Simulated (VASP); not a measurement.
# ZnS (P3m1) in VASP: a series of runs

Runs on ZnS. Level: r2SCAN. Tasks: single point.

Program: VASP 6.6.1. These are calculated values, not measurements. Logs are shortened: lines on timing, memory, paths and dates and some standing lists are left out, and cuts for length are marked.

### 1 The cell of the first run

It takes space group P3m1 (No. 156, trigonal). The conventional cell has a = 3.811 Å, b = 3.811 Å, c = 12.318 Å, α = 90.00°, β = 90.00°, γ = 120.00°. Within 3.0 Å of Zn (site symmetry 3m) lie 4 S at 2.25 to 2.31 Å. Zn (site symmetry 3m) has 4 S at 2.31 to 2.40 Å within 3.1 Å. Zn (site symmetry 3m) has 4 S at 2.31 to 2.40 Å within 3.1 Å. Zn (site symmetry 3m) has 4 S at 2.31 to 2.40 Å within 3.1 Å. Within 3.0 Å of S (site symmetry 3m) lie 4 Zn at 2.25 to 2.31 Å. Within 3.1 Å of S (site symmetry 3m) lie 4 Zn at 2.31 to 2.40 Å. S (site symmetry 3m) has 4 Zn at 2.31 to 2.40 Å within 3.1 Å. S (site symmetry 3m) has 4 Zn at 2.31 to 2.40 Å within 3.1 Å.

### 2 Single point, r2SCAN (the distance across one plane changed)

Contents of POSCAR:

```
ZnS
1.0
   -3.8109987816      0.0000000000      0.0000000000
   -1.9054993908     -3.3004217586      0.0000000000
    0.0000000000      0.0000000000     12.3180000000
Zn S
4 4
Direct
    0.3333333333      0.3333333333      0.9147552362
    0.3333333333      0.3333333333      0.4086665855
    0.6666666667      0.6666666667      0.1556222601
    0.6666666667      0.6666666667      0.6617109109
    0.3333333333      0.3333333333      0.0974220653
    0.3333333333      0.3333333333      0.6035107160
    0.6666666667      0.6666666667      0.3504663906
    0.6666666667      0.6666666667      0.8565550414
```

Contents of INCAR.step1:

```
SYSTEM = ZnS
ALGO = Normal
EDIFF = 1E-4
ENCUT = 520
GGA = PE
ISMEAR = 0
LASPH = .TRUE.
LCHARG = .FALSE.
LREAL = .FALSE.
LWAVE = .TRUE.
NBANDS = 46
NELM = 100
PREC = Accurate
SIGMA = 0.05
```

Contents of INCAR.step2:

```
SYSTEM = ZnS
ALGO = Normal
EDIFF = 1E-6
ENCUT = 520
ISIF = 2
ISMEAR = 0
ISTART = 1
LASPH = .TRUE.
LCHARG = .TRUE.
LELF = .TRUE.
LMIXTAU = .TRUE.
LREAL = .FALSE.
LVHAR = .TRUE.
LWAVE = .FALSE.
METAGGA = R2SCAN
NBANDS = 46
NELM = 100
PREC = Accurate
SIGMA = 0.05
```

Contents of KPOINTS:

```
k-points
0
G
  7 7 2
  0 0 0
```

Potentials or basis: VASP PAW PBE potentials, release 64 (Zn, S).

On the command line:

```
$ cat potpaw_PBE.64/Zn/POTCAR potpaw_PBE.64/S/POTCAR > POTCAR
$ cp INCAR.step1 INCAR
$ mpirun -np 1 vasp_std > vasp.out
$ cp INCAR.step2 INCAR
$ mpirun -np 1 vasp_std > vasp.out
```

OUTCAR:

```text
SYSTEM = ZnS
   EDIFF = 1E-6
   ENCUT = 520
   ISIF = 2
   ISMEAR = 0
   ISTART = 1
   LASPH = .TRUE.
   LREAL = .FALSE.
   METAGGA = R2SCAN
   NELM = 100
   PREC = Accurate

 ion  position               nearest neighbor table
   1  0.333  0.333  0.915-   5 2.25   8 2.31   8 2.31   8 2.31
   2  0.333  0.333  0.409-   7 2.31   7 2.31   7 2.31   6 2.40
   3  0.667  0.667  0.156-   5 2.31   5 2.31   5 2.31   7 2.40
   4  0.667  0.667  0.662-   6 2.31   6 2.31   6 2.31   8 2.40
   5  0.333  0.333  0.097-   1 2.25   3 2.31   3 2.31   3 2.31
   6  0.333  0.333  0.604-   4 2.31   4 2.31   4 2.31   2 2.40
   7  0.667  0.667  0.350-   2 2.31   2 2.31   2 2.31   3 2.40
   8  0.667  0.667  0.857-   1 2.31   1 2.31   1 2.31   4 2.40

  LATTYP: Found a hexagonal cell.
 ALAT       =     3.8109987816
 C/A-ratio  =     3.2322235472

  Lattice vectors:

 A1 = (   1.9054993908,   3.3004217586,   0.0000000000)
 A2 = (  -3.8109987816,   0.0000000000,   0.0000000000)
 A3 = (   0.0000000000,   0.0000000000,  12.3180000000)

Analysis of symmetry for initial positions (statically):
=====================================================================
 Subroutine PRICEL returns:
 Original cell was already a primitive cell.

 Routine SETGRP: Setting up the symmetry group for a
 hexagonal supercell.

 Subroutine GETGRP returns: Found  6 space group operations
 (whereof  6 operations were pure point group operations)
 out of a pool of 24 trial point group operations.

The static configuration has the point symmetry C_3v.

Analysis of symmetry for dynamics (positions and initial velocities):
=====================================================================
 Subroutine PRICEL returns:
 Original cell was already a primitive cell.

 Routine SETGRP: Setting up the symmetry group for a
 hexagonal supercell.

 Subroutine GETGRP returns: Found  6 space group operations
 (whereof  6 operations were pure point group operations)
 out of a pool of 24 trial point group operations.

The dynamic configuration has the point symmetry C_3v.

 Subroutine INISYM returns: Found  6 space group operations
 (whereof  6 operations are pure point group operations),
 and found     1 'primitive' translations

----------------------------------------------------------------------------------------

                                     Primitive cell

  volume of cell :     154.9346

  direct lattice vectors                    reciprocal lattice vectors
    -3.810998782  0.000000000  0.000000000    -0.262398405  0.151495789  0.000000000
    -1.905499391 -3.300421759  0.000000000     0.000000000 -0.302991579  0.000000000
     0.000000000  0.000000000 12.318000000     0.000000000  0.000000000  0.081182010

  length of vectors
     3.810998782  3.810998782 12.318000000     0.302991579  0.302991579  0.081182010

  position of ions in fractional coordinates (direct lattice)
     0.333333333  0.333333333  0.914755236
     0.333333333  0.333333333  0.408666586
     0.666666667  0.666666667  0.155622260
     0.666666667  0.666666667  0.661710911
     0.333333333  0.333333333  0.097422065
     0.333333333  0.333333333  0.603510716
     0.666666667  0.666666667  0.350466391
     0.666666667  0.666666667  0.856555041

  ion indices of the primitive-cell ions
   primitive index   ion index
                 1           1
                 2           2
                 3           3
                 4           4
                 5           5
                 6           6
                 7           7
                 8           8

----------------------------------------------------------------------------------------

 KPOINTS: k-points

Automatic generation of k-mesh.
 Grid dimensions read from file:
 generate k-points for:    7    7    2

 Generating k-lattice:

  Cartesian coordinates                     Fractional coordinates (reciprocal lattice)
    -0.037485486  0.021642256  0.000000000     0.142857143 -0.000000000  0.000000000
     0.000000000 -0.043284511  0.000000000     0.000000000  0.142857143  0.000000000
     0.000000000  0.000000000  0.040591005     0.000000000  0.000000000  0.500000000

  Length of vectors
     0.043284511  0.043284511  0.040591005

  Shift w.r.t. Gamma in fractional coordinates (k-lattice)
     0.000000000  0.000000000  0.000000000

 Subroutine IBZKPT returns following result:
 ===========================================

 Found     16 irreducible k-points:

 Following reciprocal coordinates:
            Coordinates               Weight
  0.000000  0.000000  0.000000      1.000000
  0.142857 -0.000000  0.000000      6.000000
  0.285714 -0.000000  0.000000      6.000000
  0.428571 -0.000000  0.000000      6.000000
  0.285714  0.142857  0.000000      6.000000
  0.428571  0.142857  0.000000     12.000000
[... 8 lines left out ...]
 -0.428571  0.142857  0.500000      6.000000
 -0.428571  0.285714  0.500000      6.000000
   k-points           NKPTS =     16   k-points in BZ     NKDIM =     16   number of bands    NBANDS=     46
   number of dos      NEDOS =    301   number of ions     NIONS =      8
   total plane-waves  NPLWV =  75264
   dimension x,y,z NGX =    28 NGY =   28 NGZ =   96
   dimension x,y,z NGXF=    56 NGYF=   56 NGZF=  192
   ions per type =               4   4
   NGX,Y,Z   is equivalent  to a cutoff of  12.21, 12.21, 12.96 a.u.
   NGXF,Y,Z  is equivalent  to a cutoff of  24.43, 24.43, 25.91 a.u.
 SYSTEM =  ZnS
   PREC   = accura    normal or accurate (medium, high low for compatibility)
   ISTART =      1    job   : 0-new  1-cont  2-samecut
   ICHARG =      0    charge: 1-file 2-atom 10-const
   ISPIN  =      1    spin polarized calculation?
   LNONCOLLINEAR =      F non collinear calculations
   LSORBIT =      F    spin-orbit coupling
   LASPH  =      T    aspherical Exc in radial PAW
   ENCUT  =  520.0 eV  38.22 Ry    6.18 a.u.   7.09  7.09 22.90*2*pi/ulx,y,z
   NELM   =    100;   NELMIN=  2; NELMDL=  0     # of ELM steps
   EDIFF  = 0.1E-05   stopping-criterion for ELM
   LREAL  =      F    real-space projection
   EDIFFG = 0.1E-04   stopping-criterion for IOM
   NSW    =      0    number of steps for IOM
   IBRION =     -1    ionic relax: 0-MD 1-quasi-New 2-CG
   NFREE  =      0    steps in history (QN), initial steepest desc. (CG)
   ISIF   =      2    stress and relaxation
   ISYM   =      2    0-nonsym 1-usesym 2-fastsym
   POTIM  = 0.5000    time-step for ionic-motion
   TEBEG  =    0.0;   TEEND  =   0.0 temperature during run
   PSTRESS=    0.0 pullay stress
   NELECT =      72.0000    total number of electrons
   NUPDOWN=      -1.0000    fix difference up-down
   EMIN   =  10.00;   EMAX   =-10.00  energy-range for DOS
   EFERMI =   0.00;   METHOD = LEGACY
   ISMEAR =     0;   SIGMA  =   0.05  broadening in eV -4-tet -1-fermi 0-gaus
   EFERMI_NEDOS =   21; number of points for ismear=-14 and -15
   IALGO  =     38    algorithm
   IMIX   =      4    mixing-type and parameters
     AMIX     =   0.40;   BMIX     =  1.00
     AMIX_MAG =   1.60;   BMIX_MAG =  1.00
  volume/ion in A,a.u.               =      19.37       130.69
  Fermi-wavevector in a.u.,A,eV,Ry     =   1.268049  2.396266 21.877479  1.607949
  Thomas-Fermi vector in A             =   2.401165
   LORBIT       =      0    0 simple, 1 ext, 2 COOP (PROOUT), +10 PAW based schemes
   METAGGA = R2SCAN    functional components
   LHFCALC =     F    Hartree Fock is set to
   AEXX    =    0.0000 exact exchange contribution
   IVDW    =     0    specifies the selected vdW correction
   LEPSILON=     F    determine dielectric tensor
   LRPA    =     F    only Hartree local field effects (RPA)
 non-spin polarized calculation
 Gauss-broadening in eV      SIGMA  =   0.05
  energy-cutoff  :      520.00
  volume of cell :      154.93
 maximum number of plane-waves:      4195
   NGX = 15   NGY = 15   NGZ = 45

 number of electron      71.9999972 magnetization

 Free energy of the ion-electron system (eV)
  ---------------------------------------------------
  ext. energy  EPLUGINS =         0.00000000
  ---------------------------------------------------
  free energy    TOTEN  =       -75.35475580 eV

  energy without entropy =      -75.35475580  energy(sigma->0) =      -75.35475580

 E-fermi :   2.2783     XC(G=0): -10.3677

 val. band max:        2.0301455119   @ k =   0.0000   0.0000   0.0000
 cond. band min:       4.8741604114   @ k =   0.0000   0.0000   0.0000
 fundamental gap:      2.8440148994
 Fermi energy:         2.2782667641

 k-point     1 :       0.0000    0.0000    0.0000
  band No.  band energies     occupation
      1     -11.8770      2.00000
      2     -11.4201      2.00000
      3     -11.2727      2.00000
      4     -10.7843      2.00000
      5      -4.6836      2.00000
      6      -4.6836      2.00000
[... 38 lines left out ...]
     45       9.1368      0.00000
     46       9.2238      0.00000

 k-point     2 :       0.1429   -0.0000    0.0000
  band No.  band energies     occupation
      1     -11.7389      2.00000
      2     -11.3020      2.00000
      3     -11.1560      2.00000
      4     -10.7051      2.00000
      5      -4.6918      2.00000
      6      -4.6462      2.00000
[... 38 lines left out ...]
     45       9.4074      0.00000
     46       9.7104      0.00000

 k-point     3 :       0.2857   -0.0000    0.0000
  band No.  band energies     occupation
      1     -11.3883      2.00000
      2     -11.0130      2.00000
      3     -10.8725      2.00000
      4     -10.5350      2.00000
      5      -4.6917      2.00000
      6      -4.5827      2.00000
[... 626 lines left out ...]
     45       9.1955      0.00000
     46       9.2857      0.00000

 k-point    16 :      -0.4286    0.2857    0.5000
  band No.  band energies     occupation
      1     -10.8939      2.00000
      2     -10.6329      2.00000
      3     -10.5137      2.00000
      4     -10.4123      2.00000
      5      -4.5641      2.00000
      6      -4.4823      2.00000
[... 38 lines left out ...]
     45       9.7619      0.00000
     46       9.7707      0.00000

------------------------ aborting loop because EDIFF is reached ----------------------------------------

  FORCE on cell =-STRESS in cart. coord.  units (eV):
  Direction    XX          YY          ZZ          XY          YZ          ZX
  --------------------------------------------------------------------------------------
  -------------------------------------------------------------------------------------
  Total        1.0461185      1.0461185      1.4201186      0.0000000     -0.0000000      0.0000000
  in kB       10.8179012     10.8179012     14.6854331      0.0000000     -0.0000000      0.0000000
  external PRESSURE =      12.1070785 kB  Pullay stress =       0.0000000 kB

 VOLUME and BASIS-vectors are now :
 -----------------------------------------------------------------------------
  energy-cutoff  :      520.00
  volume of cell :      154.93
      direct lattice vectors                 reciprocal lattice vectors
    -3.810998782  0.000000000  0.000000000    -0.262398405  0.151495789  0.000000000
    -1.905499391 -3.300421759  0.000000000     0.000000000 -0.302991579  0.000000000
     0.000000000  0.000000000 12.318000000     0.000000000  0.000000000  0.081182010

 POSITION                                       TOTAL-FORCE (eV/Angst)
 -----------------------------------------------------------------------------------
     -1.90550     -1.10014     11.26795        -0.000000      0.000000     -0.535965
     -1.90550     -1.10014      5.03396         0.000000     -0.000000      0.361373
     -3.81100     -2.20028      1.91695         0.000000      0.000000      0.452408
     -3.81100     -2.20028      8.15096         0.000000     -0.000000      0.403475
     -1.90550     -1.10014      1.20005        -0.000000     -0.000000      0.681551
     -1.90550     -1.10014      7.43404        -0.000000     -0.000000     -0.386156
     -3.81100     -2.20028      4.31704        -0.000000     -0.000000     -0.383113
     -3.81100     -2.20028     10.55104        -0.000000     -0.000000     -0.593574
 -----------------------------------------------------------------------------------
    total drift:                               -0.000007     -0.000004      0.003144

  FREE ENERGIE OF THE ION-ELECTRON SYSTEM (eV)
  ---------------------------------------------------
  free  energy   TOTEN  =       -75.3547557981 eV

  energy  without entropy=      -75.3547557981  energy(sigma->0) =      -75.35475580
```

Wall time 3.9 min (1 thread of Intel Xeon 6975P-C (Granite Rapids), shared host); peak memory 0.32 GiB.

What came out:

- Free energy: -75.3548 eV
- Pressure: 1.2 GPa
- Largest force: 0.682 eV/Å
- Band gap on the k mesh: 2.84 eV

Forces on the atoms (eV/Å):
```
Zn   0.000  0.000 -0.536
Zn   0.000  0.000  0.361
Zn   0.000  0.000  0.452
Zn   0.000  0.000  0.403
S    0.000  0.000  0.682
S    0.000  0.000 -0.386
S    0.000  0.000 -0.383
S    0.000  0.000 -0.594
```

Caveat: the cell differs from its parent crystal (the distance across one plane changed); the PAW data sets were made with another functional, which shifts forces and pressure a little.

(Continued in part 2 of 2.)
